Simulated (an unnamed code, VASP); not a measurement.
# Te2Mo in VASP and in the unnamed code

```
Te Mo
1.0
     3.54213    0.00000    0.00000
    -1.77106    3.06757    0.00000
     0.00000    0.00000   14.17664
Te Mo
4 2
Direct
  0.33333 0.66667 0.62341
  0.66667 0.33333 0.12341
  0.33333 0.66667 0.87659
  0.66667 0.33333 0.37659
  0.33333 0.66667 0.25000
  0.66667 0.33333 0.75000
```

Alike in both runs: task single point; functional r2SCAN; k mesh 12 × 12 × 2; no spin polarisation.

|  | VASP | unnamed code |
| --- | --- | --- |
| version | VASP 6.6.1 | unnamed code |
| potentials or method | VASP PAW PBE potentials, release 64 (Te, Mo_sv) | plane waves, PAW |
| plane-wave cutoff (eV) | 520 | 500 |
| occupations | gaussian, width 0.01 eV | fixed |
| valence electrons in the cell | 52 | 92 |

```csv
,VASP,unnamed code,unnamed code less VASP
gap on the k mesh at the Fermi level (eV),0.93,0.93,+0.006
pressure (GPa),1.3,1.2,-0.12
"traceless stress, the component that is largest in VASP (GPa)",-0.01,-0.07,-0.061
rms of the force components (eV/Å),0.004,0.016,+0.0122
```

VASP's potentials were made for PBE, not for r2SCAN. Atom by atom the forces differ by 0.012 eV/Å (rms over components). VASP's potentials hold 52 valence electrons a cell and the unnamed code's 92, so a difference there can come from the potentials and not from the codes.

Spin-orbit coupling is off throughout.

How long it took:

- unnamed code: 26 s of wall time on 2 threads of an Arm Neoverse V1, started by `dft run input.yaml --threads 2 --pin off --max-ram 3686MiB --backend cpu --events-out ev --progress --plain --runs-dir out`.

Each time is that of a single run on a host shared with other jobs, which can slow it. A time includes anything else that the run computed. The unnamed code was a development build. These times show the scale of the cost.
